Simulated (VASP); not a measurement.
K4BeCl3:

```
CELL_PARAMETERS angstrom
-3.32946 3.32946 3.32946
3.32946 -3.32946 3.32946
3.32946 3.32946 -3.32946
ATOMIC_POSITIONS crystal
K 0.50000 0.50000 0.50000
K 0.00000 0.00000 0.50000
K 0.00000 0.50000 0.00000
K 0.50000 0.00000 0.00000
Be 0.00000 0.00000 0.00000
Cl 0.00000 0.50000 0.50000
Cl 0.50000 0.00000 0.50000
Cl 0.50000 0.50000 0.00000
```

The cell was generated, and may not be a known phase.

| Property | Result |
| --- | --- |
| Program | VASP 6.6.1 |
| Task | relaxation of cell and atoms |
| Functional | PBE |
| Potentials or basis | VASP PAW PBE potentials, release 64 (K_sv, Be, Cl) |
| Cutoff | 600 eV |
| k mesh | 4 × 4 × 4 |
| Occupations | gaussian, width 0.1 eV |
| Spin | no spin polarisation |

At the start: pressure 21.3 GPa; volume 18.45 Å³/atom.

Q: How do energy, volume and symmetry change on relaxing?

A: Over 5 steps the energy falls by 489.1 meV/atom and the volume is 30.24 Å³/atom (+63.8 %); space group Im-3m (No. 229, to 0.1 Å) before and after.

Step by step:
```tsv
step	energy change (eV)	largest force (eV/Å)	pressure (GPa)	volume (Å³)
1	0.0000	0.0000	21.30	147.63
2	-3.6364	0.0000	3.06	206.49
3	-3.8550	0.0000	1.21	223.39
4	-3.8487	0.0000	-0.96	259.90
5	-3.9127	0.0000	-0.12	241.88
```

Final structure:
```
CELL_PARAMETERS angstrom
-3.92509 3.92509 3.92509
3.92509 -3.92509 3.92509
3.92509 3.92509 -3.92509
ATOMIC_POSITIONS crystal
K 0.50000 0.50000 0.50000
K 0.00000 0.00000 0.50000
K 0.00000 0.50000 0.00000
K 0.50000 0.00000 0.00000
Be 0.00000 0.00000 0.00000
Cl 0.00000 0.50000 0.50000
Cl 0.50000 0.00000 0.50000
Cl 0.50000 0.50000 0.00000
```

Caveat: the volume moved by over 15 % at a fixed basis, so the end points are rough.

Run time: the PBE cell relaxation behind this (8 atoms in its input) took 3.5 min on one MPI rank of Intel Xeon Platinum 8559C (Emerald Rapids). The command was `mpirun -np 1 vasp_std > vasp.out`. The host was shared, so the time is rough.
